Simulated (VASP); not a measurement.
# BN in VASP: notebook

Runs on BN. Level: PBE. Tasks: single point, relaxation of the atoms.

Program: VASP 6.6.1. These are calculated values, not measurements. Logs are shortened: lines on timing, memory, paths and dates and some standing lists are left out, and cuts for length are marked.

## 1. The cell of the first run

The cell holds a slab with vacuum, 32 atoms: a = 10.040 Å, b = 10.040 Å, c = 11.000 Å, α = 90.00°, β = 90.00°, γ = 120.00°.

## 2. Single point, PBE

Contents of INCAR:

```
SYSTEM = BN
PREC     = Accurate       ! precision mode
ENCUT    = 520            ! plane-wave cutoff, eV
EDIFF    = 1E-6           ! SCF threshold, eV
ISMEAR   = -1             ! smearing method
SIGMA    = 0.05           ! smearing width, eV
LREAL    = Auto         
LASPH    = .TRUE.         ! aspherical terms in the spheres
NELM     = 120            ! most SCF steps
ALGO     = Normal         ! electronic algorithm
ISIF     = 2              ! what is computed and relaxed
LWAVE    = .FALSE.        ! write WAVECAR
LCHARG   = .FALSE.        ! write CHGCAR
GGA      = PE             ! functional
NBANDS   = 86             ! bands
GGA_COMPAT= .FALSE.      
NELMDL   = -8
```

Contents of KPOINTS:

```
regular mesh
0
G
  1 1 1
  0 0 0
```

Contents of POSCAR:

```
BN
1.0
   10.0399999688      0.0000000000      0.0000000000
   -5.0199999844      8.6948950270      0.0000000000
    0.0000000000      0.0000000000     11.0000000000
B N
16 16
Direct
    0.0000000000      0.0000000000      0.0909091000
    0.0000000000      0.2500000000      0.0909091000
    0.0000000000      0.5000000000      0.0909091000
    0.0000000000      0.7500000000      0.0909091000
    0.2500000000      0.0000000000      0.0909091000
    0.2500000000      0.2500000000      0.0909091000
    0.2500000000      0.5000000000      0.0909091000
    0.2500000000      0.7500000000      0.0909091000
    0.5000000000      0.0000000000      0.0909091000
    0.5000000000      0.2500000000      0.0909091000
    0.5000000000      0.5000000000      0.0909091000
    0.5000000000      0.7500000000      0.0909091000
    0.7500000000      0.0000000000      0.0909091000
    0.7500000000      0.2500000000      0.0909091000
    0.7500000000      0.5000000000      0.0909091000
    0.7500000000      0.7500000000      0.0909091000
    0.1666666667      0.0833333333      0.0909091000
    0.1666666667      0.3333333333      0.0909091000
    0.1666666667      0.5833333333      0.0909091000
    0.1666666667      0.8333333333      0.0909091000
    0.4166666667      0.0833333333      0.0909091000
    0.4166666667      0.3333333333      0.0909091000
    0.4166666667      0.5833333333      0.0909091000
    0.4166666667      0.8333333333      0.0909091000
    0.6666666667      0.0833333333      0.0909091000
    0.6666666667      0.3333333333      0.0909091000
    0.6666666667      0.5833333333      0.0909091000
    0.6666666667      0.8333333333      0.0909091000
    0.9166666667      0.0833333333      0.0909091000
    0.9166666667      0.3333333333      0.0909091000
    0.9166666667      0.5833333333      0.0909091000
    0.9166666667      0.8333333333      0.0909091000
```

Potentials or basis: VASP PAW PBE potentials, release 64 (B, N).

Started as:

```
cat potpaw_PBE.64/B/POTCAR potpaw_PBE.64/N/POTCAR > POTCAR
mpirun -np 1 vasp_gam > vasp.out
```

OUTCAR:

```text
SYSTEM = BN
   PREC = Accurate
   ENCUT = 520
   EDIFF = 1E-6
   ISMEAR = -1
   LREAL = Auto
   LASPH = .TRUE.
   NELM = 120
   ISIF = 2
   GGA = PE
   NELMDL = -8

 ion  position               nearest neighbor table
   1  0.000  0.000  0.091-  29 1.45  17 1.45  32 1.45
   2  0.000  0.250  0.091-  30 1.45  18 1.45  29 1.45
   3  0.000  0.500  0.091-  31 1.45  19 1.45  30 1.45
   4  0.000  0.750  0.091-  32 1.45  20 1.45  31 1.45
   5  0.250  0.000  0.091-  17 1.45  21 1.45  20 1.45
   6  0.250  0.250  0.091-  18 1.45  22 1.45  17 1.45
[... 24 lines left out ...]
  31  0.917  0.583  0.091-   3 1.45  15 1.45   4 1.45
  32  0.917  0.833  0.091-   4 1.45  16 1.45   1 1.45

  LATTYP: Found a hexagonal cell.
 ALAT       =    10.0399999688
 C/A-ratio  =     1.0956175333

  Lattice vectors:

 A1 = (  10.0399999688,   0.0000000000,   0.0000000000)
 A2 = (  -5.0199999844,   8.6948950270,   0.0000000000)
 A3 = (   0.0000000000,   0.0000000000,  11.0000000000)

Analysis of symmetry for initial positions (statically):
=====================================================================
 Subroutine PRICEL returns following result:

  LATTYP: Found a hexagonal cell.
 ALAT       =     2.5099999922
 C/A-ratio  =     4.3824701331

  Lattice vectors:

 A1 = (   2.5099999922,   0.0000000000,   0.0000000000)
 A2 = (  -1.2549999961,   2.1737237567,   0.0000000000)
 A3 = (   0.0000000000,   0.0000000000,  11.0000000000)

  16 primitive cells build up your supercell.

 Routine SETGRP: Setting up the symmetry group for a
 hexagonal supercell.

 Subroutine GETGRP returns: Found 12 space group operations
 (whereof  6 operations were pure point group operations)
 out of a pool of 24 trial point group operations.

The static configuration has the point symmetry C_3v.
 The point group associated with its full space group is D_3h.

Analysis of symmetry for dynamics (positions and initial velocities):
=====================================================================
 Subroutine PRICEL returns following result:

  LATTYP: Found a hexagonal cell.
 ALAT       =     2.5099999922
 C/A-ratio  =     4.3824701331

  Lattice vectors:

 A1 = (   2.5099999922,   0.0000000000,   0.0000000000)
 A2 = (  -1.2549999961,   2.1737237567,   0.0000000000)
 A3 = (   0.0000000000,   0.0000000000,  11.0000000000)

  16 primitive cells build up your supercell.

 Routine SETGRP: Setting up the symmetry group for a
 hexagonal supercell.

 Subroutine GETGRP returns: Found 12 space group operations
 (whereof  6 operations were pure point group operations)
 out of a pool of 24 trial point group operations.

The dynamic configuration has the point symmetry C_3v.
 The point group associated with its full space group is D_3h.

 Subroutine INISYM returns: Found 12 space group operations
 (whereof  6 operations are pure point group operations),
 and found    16 'primitive' translations

----------------------------------------------------------------------------------------

                                     Primitive cell

  volume of cell :      60.0165

  direct lattice vectors                    reciprocal lattice vectors
     2.509999992  0.000000000  0.000000000     0.398406376  0.230020028  0.000000000
    -1.254999996  2.173723757  0.000000000     0.000000000  0.460040057  0.000000000
     0.000000000  0.000000000 11.000000000     0.000000000  0.000000000  0.090909091

  length of vectors
     2.509999992  2.509999992 11.000000000     0.460040057  0.460040057  0.090909091

  position of ions in fractional coordinates (direct lattice)
     0.000000000  0.000000000  0.090909100
     0.666666667  0.333333333  0.090909100

  ion indices of the primitive-cell ions
   primitive index   ion index
                 1           1
                 2          29

----------------------------------------------------------------------------------------

 KPOINTS: regular mesh

Automatic generation of k-mesh.
 Grid dimensions read from file:
 generate k-points for:    1    1    1

 Generating k-lattice:

  Cartesian coordinates                     Fractional coordinates (reciprocal lattice)
     0.099601594  0.057505007  0.000000000     1.000000000  0.000000000  0.000000000
     0.000000000  0.115010014  0.000000000     0.000000000  1.000000000  0.000000000
     0.000000000  0.000000000  0.090909091     0.000000000  0.000000000  1.000000000

  Length of vectors
     0.115010014  0.115010014  0.090909091

  Shift w.r.t. Gamma in fractional coordinates (k-lattice)
     0.000000000  0.000000000  0.000000000

 Subroutine IBZKPT returns following result:
 ===========================================

 Found      1 irreducible k-points:

 Following reciprocal coordinates:
            Coordinates               Weight
  0.000000  0.000000  0.000000      1.000000
   k-points           NKPTS =      1   k-points in BZ     NKDIM =      1   number of bands    NBANDS=     86
   number of dos      NEDOS =    301   number of ions     NIONS =     32
   total plane-waves  NPLWV = 537600
   dimension x,y,z NGX =    80 NGY =   80 NGZ =   84
   dimension x,y,z NGXF=   160 NGYF=  160 NGZF=  168
   ions per type =              16  16
   NGX,Y,Z   is equivalent  to a cutoff of  13.25, 13.25, 12.70 a.u.
   NGXF,Y,Z  is equivalent  to a cutoff of  26.49, 26.49, 25.39 a.u.
 SYSTEM =  BN
   PREC   = accura    normal or accurate (medium, high low for compatibility)
   ISTART =      0    job   : 0-new  1-cont  2-samecut
   ICHARG =      2    charge: 1-file 2-atom 10-const
   ISPIN  =      1    spin polarized calculation?
   LNONCOLLINEAR =      F non collinear calculations
   LSORBIT =      F    spin-orbit coupling
   LASPH  =      T    aspherical Exc in radial PAW
   ENCUT  =  520.0 eV  38.22 Ry    6.18 a.u.  18.67 18.67 20.45*2*pi/ulx,y,z
   NELM   =    120;   NELMIN=  2; NELMDL= -8     # of ELM steps
   EDIFF  = 0.1E-05   stopping-criterion for ELM
   LREAL  =      T    real-space projection
   EDIFFG = 0.1E-04   stopping-criterion for IOM
   NSW    =      0    number of steps for IOM
   IBRION =     -1    ionic relax: 0-MD 1-quasi-New 2-CG
   NFREE  =      0    steps in history (QN), initial steepest desc. (CG)
   ISIF   =      2    stress and relaxation
   ISYM   =      2    0-nonsym 1-usesym 2-fastsym
   POTIM  = 0.5000    time-step for ionic-motion
   TEBEG  =    0.0;   TEEND  =   0.0 temperature during run
   PSTRESS=    0.0 pullay stress
   NELECT =     128.0000    total number of electrons
   NUPDOWN=      -1.0000    fix difference up-down
   EMIN   =  10.00;   EMAX   =-10.00  energy-range for DOS
   EFERMI =   0.00;   METHOD = LEGACY
   ISMEAR =    -1;   SIGMA  =   0.05  broadening in eV -4-tet -1-fermi 0-gaus
   EFERMI_NEDOS =   21; number of points for ismear=-14 and -15
   IALGO  =     38    algorithm
   IMIX   =      4    mixing-type and parameters
     AMIX     =   0.40;   BMIX     =  1.00
     AMIX_MAG =   1.60;   BMIX_MAG =  1.00
  volume/ion in A,a.u.               =      30.01       202.51
  Fermi-wavevector in a.u.,A,eV,Ry     =   0.836273  1.580326  9.515261  0.699352
  Thomas-Fermi vector in A             =   1.949970
   LORBIT       =      0    0 simple, 1 ext, 2 COOP (PROOUT), +10 PAW based schemes
   GGA     = PE    functional components
   LHFCALC =     F    Hartree Fock is set to
   AEXX    =    0.0000 exact exchange contribution
   IVDW    =     0    specifies the selected vdW correction
   LEPSILON=     F    determine dielectric tensor
   LRPA    =     F    only Hartree local field effects (RPA)
 non-spin polarized calculation
  energy-cutoff  :      520.00
  volume of cell :      960.26
 maximum number of plane-waves:     12900
 NGX is ok and might be reduce to    80
   NGX = 37   NGY = 37   NGZ = 41

 number of electron     127.9999998 magnetization

 Free energy of the ion-electron system (eV)
  ---------------------------------------------------
  ext. energy  EPLUGINS =         0.00000000
  ---------------------------------------------------
  free energy    TOTEN  =      -281.33617625 eV

  energy without entropy =     -281.33617625  energy(sigma->0) =     -281.33617625

 E-fermi :  -2.9526     XC(G=0):  -3.7899

 val. band max:       -4.2745213239   @ k =   0.0000   0.0000   0.0000
 cond. band min:       1.2388351192   @ k =   0.0000   0.0000   0.0000
 fundamental gap:      5.5133564430
 Fermi energy:        -2.9526053426

 k-point     1 :       0.0000    0.0000    0.0000
  band No.  band energies     occupation
      1     -20.9995      2.00000
      2     -19.8527      2.00000
      3     -19.8527      2.00000
      4     -19.8527      2.00000
      5     -19.8527      2.00000
      6     -19.8527      2.00000
[... 68 lines left out ...]
     75       2.6324      0.00000
     76       3.1911      0.00000
 [bands above 76 left out]

------------------------ aborting loop because EDIFF is reached ----------------------------------------

  FORCE on cell =-STRESS in cart. coord.  units (eV):
  Direction    XX          YY          ZZ          XY          YZ          ZX
  --------------------------------------------------------------------------------------
  -------------------------------------------------------------------------------------
  Total        1.5227638      1.5227638     -0.3095612     -0.0000000      0.0000000      0.0000000
  in kB        2.5406942      2.5406942     -0.5164953     -0.0000000      0.0000000      0.0000000
  external PRESSURE =       1.5216310 kB  Pullay stress =       0.0000000 kB

 VOLUME and BASIS-vectors are now :
 -----------------------------------------------------------------------------
  energy-cutoff  :      520.00
  volume of cell :      960.26
      direct lattice vectors                 reciprocal lattice vectors
    10.039999969  0.000000000  0.000000000     0.099601594  0.057505007  0.000000000
    -5.019999984  8.694895027  0.000000000     0.000000000  0.115010014  0.000000000
     0.000000000  0.000000000 11.000000000     0.000000000  0.000000000  0.090909091

 POSITION                                       TOTAL-FORCE (eV/Angst)
 -----------------------------------------------------------------------------------
      0.00000      0.00000      1.00000         0.000000     -0.000000     -0.000000
     -1.25500      2.17372      1.00000         0.000000      0.000000     -0.000000
     -2.51000      4.34745      1.00000         0.000000      0.000000     -0.000000
     -3.76500      6.52117      1.00000        -0.000000     -0.000000     -0.000000
      2.51000      0.00000      1.00000        -0.000000     -0.000000     -0.000000
      1.25500      2.17372      1.00000         0.000000      0.000000      0.000000
[... 24 lines left out ...]
      6.27500      5.07202      1.00000        -0.000000     -0.000000      0.000000
      5.02000      7.24575      1.00000        -0.000000     -0.000000      0.000000
 -----------------------------------------------------------------------------------
    total drift:                               -0.000025      0.000014      0.000038

  FREE ENERGIE OF THE ION-ELECTRON SYSTEM (eV)
  ---------------------------------------------------
  free  energy   TOTEN  =      -281.3361762539 eV

  energy  without entropy=     -281.3361762539  energy(sigma->0) =     -281.33617625
```

Wall time 2.4 min (1 thread of Intel Xeon 6975P-C (Granite Rapids), shared host); peak memory 0.91 GiB.

What came out:

- Free energy: -281.3362 eV
- Band gap on the k mesh: 5.51 eV

Levels at points of the mesh, in eV from the valence-band top:
```csv
k point,band 60,band 61,band 62,band 63,band 64,band 65,band 66,band 67,band 68,band 69
"(0.00, 0.00, 0.00)",-0.21,-0.21,0.00,0.00,0.00,5.51,5.69,5.69,5.69,6.62
```

Caveat: the k points lie up to 0.72 Å⁻¹ apart.

(Continued in part 2 of 2.)
